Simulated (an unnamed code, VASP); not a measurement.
**KBr: VASP beside the unnamed code**

File POSCAR:

```
KBr
1.0
    5.6185814494      0.0000000000      0.0000000000
   -2.8092907247      4.8658342684      0.0000000000
    0.0000000000      0.0000000000      6.5538300027
K Br
2 2
Direct
    0.3333333333      0.6666666667     -0.0625000000
    0.6666666667      0.3333333333      0.4375000000
    0.3333333333      0.6666666667      0.4375000000
    0.6666666667      0.3333333333      0.9375000000
```

File INCAR.step1:

```
ALGO = Normal ; EDIFF = 1E-4
ENCUT = 520 ; GGA = PE
ISMEAR = 0 ; LASPH = T
LCHARG = F ; LREAL = F
LWAVE = T ; NBANDS = 24
NELM = 100 ; PREC = Accurate
SIGMA = 0.01
```

Contents of INCAR.step2:

```
ALGO = Normal ; EDIFF = 1E-7
ENCUT = 520 ; ISIF = 2
ISMEAR = 0 ; ISTART = 1
LASPH = T ; LCHARG = F
LMIXTAU = T ; LREAL = F
LWAVE = F ; METAGGA = R2SCAN
NBANDS = 24 ; NELM = 100
PREC = Accurate ; SIGMA = 0.01
```

The input KPOINTS:

```
k-points
0
Gamma
  6 6 4
```

Input for the unnamed code:

```yaml
crystal:
  lattice:
    - [5.6185814494, 0.0, 0.0]
    - [-2.8092907247, 4.8658342684, 0.0]
    - [0.0, 0.0, 6.5538300027]
  atoms:
    - { symbol: K, position: [0.3333333333, 0.6666666667, -0.0625] }
    - { symbol: K, position: [0.6666666667, 0.3333333333, 0.4375] }
    - { symbol: Br, position: [0.3333333333, 0.6666666667, 0.4375] }
    - { symbol: Br, position: [0.6666666667, 0.3333333333, 0.9375] }
kpoints:
  mp_grid: { grid: [6, 6, 4] }
hamiltonian:
  xc: r2scan
scf:
  occupations: { method: fixed }
  n_extra_bands: 5
output:
  forces: true
  stress: true
  eigenvalues: true
```

Alike in both runs: task single point; functional r2SCAN; k mesh 6 × 6 × 4; no spin polarisation.

```csv
,VASP,unnamed code
version,VASP 6.6.1,unnamed code
potentials or method,"VASP PAW PBE potentials, release 64 (K_sv, Br)","plane waves, PAW"
plane-wave cutoff (eV),520,500
occupations,"gaussian, width 0.01 eV",fixed
valence electrons in the cell,32,32
```

VASP gave:

* gap on the k mesh at the Fermi level (eV): 4.77
* pressure (GPa): 0.0

What did the unnamed code give for the same quantities?

gap on the k mesh at the Fermi level (eV): 4.76; pressure (GPa): 0.0.

VASP's potentials were made for PBE, not for r2SCAN.

Run times:

|  | VASP | unnamed code |
| --- | --- | --- |
| wall time | not given | 5.3 s |
| run on | 1 core | 4 threads |
| processor | Intel Xeon Platinum 8375C (Ice Lake) | Arm Neoverse N1 |
| launch command | `mpirun -np 1 vasp_std > vasp.out` | `dft run input.yaml --threads 4 --pin off --max-ram 3686MiB --backend cpu --events-out ev --progress --plain --runs-dir out` |

Each time is that of a single run on a host shared with other jobs, which can slow it. A time includes anything else that the run computed. The unnamed code was a development build. These times show the scale of the cost.
